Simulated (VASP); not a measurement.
Wanted: the native input for a VASP 6.6.1 run.

* Task: single point
* Functional: LDA
* Potentials or basis: VASP PAW LDA potentials, release 64 (Al, Ru_pv)
* Cutoff: 500 eV
* k mesh: 6 × 6 × 6
* Occupations: gaussian, width 0.1 eV
* Spin: no spin polarisation
* Dipole correction: no
* Further INCAR settings: ALGO = Normal; EDIFF = 1e-06; NBANDS = 16

The structure of AlRu lies in POSCAR:

```
AlRu
1.0
    2.9542402669      0.0000000000      0.0000000000
    0.0000000000      2.9542402669      0.0000000000
    0.0000000000      0.0000000000      2.9542402669
Al Ru
1 1
Direct
    0.0000000000      0.0000000000      0.0000000000
    0.5000000000      0.5000000000      0.5000000000
```

These files were run (other wordings do the same):

INCAR

```
SYSTEM = AlRu
ALGO = Normal
EDIFF = 1E-6
ENCUT = 500
GGA = CA
GGA_COMPAT = .FALSE.
ISIF = 2
ISMEAR = 0
LASPH = .TRUE.
LCHARG = .TRUE.
LELF = .TRUE.
LREAL = .FALSE.
LVHAR = .TRUE.
LWAVE = .FALSE.
NBANDS = 16
NELM = 120
PREC = Accurate
SIGMA = 0.1
```

KPOINTS

```
k-points
0
G
  6 6 6
  0 0 0
```

Potentials or basis: VASP PAW LDA potentials, release 64 (Al, Ru_pv).

Run with:

```console
$ cat potpaw_LDA.64/Al/POTCAR potpaw_LDA.64/Ru_pv/POTCAR > POTCAR
$ mpirun -np 1 vasp_std > vasp.out
```

Results of the run:

| Item | Value |
| --- | --- |
| Pressure | 0.4 GPa |
| Band gap on the k mesh | zero (an odd number of electrons rules out a gap without spin polarisation) |

Run time: 9.6 s on 1 thread of Intel Xeon 8481C, with other jobs on the host, peak memory 0.13 GiB.
